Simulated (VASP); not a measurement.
Input of a VASP 6.6.1 run:

The input INCAR:

```
ALGO = Normal
EDIFF = 1E-6
ENCUT = 500
GGA_COMPAT = False
ISIF = 2
ISMEAR = 0
LASPH = True
LCHARG = True
LELF = True
LREAL = False
LVHAR = True
LWAVE = False
NBANDS = 17
NELM = 120
PREC = Accurate
SIGMA = 0.01
```

The input KPOINTS:

```
k-points
0
Gamma
  10 10 10
```

File POSCAR:

```
SnTe
1.0
    3.0800509271      3.0800509271      0.0000000000
   -3.0800509271      3.0800509271      0.0000000000
    0.0000000000      3.0800509271      3.0800509271
Sn Te
1 1
Direct
    0.0000000000      0.0000000000      0.0000000000
    0.5000000000      0.5000000000      0.0000000000
```

Potentials or basis: VASP PAW LDA potentials, release 64 (Sn_d, Te).

Run with:

```sh
$ cat potpaw_LDA.64/Sn_d/POTCAR potpaw_LDA.64/Te/POTCAR > POTCAR
$ mpirun -np 1 vasp_std > vasp.out
```

(1) What does it give for the band gap on the k mesh?

(2) Predict the pressure.

Answers

(1) 0.32 eV.

(2) 2.1 GPa.

Caveat: semilocal functionals underestimate gaps, and a narrow one can read as zero; spin-orbit coupling is left out, which moves the levels of the heavy elements.

Run time: the LDA single point behind this (2 atoms in its input) needed 26 s on one MPI rank of Intel Xeon 8481C. The host was shared with other jobs.
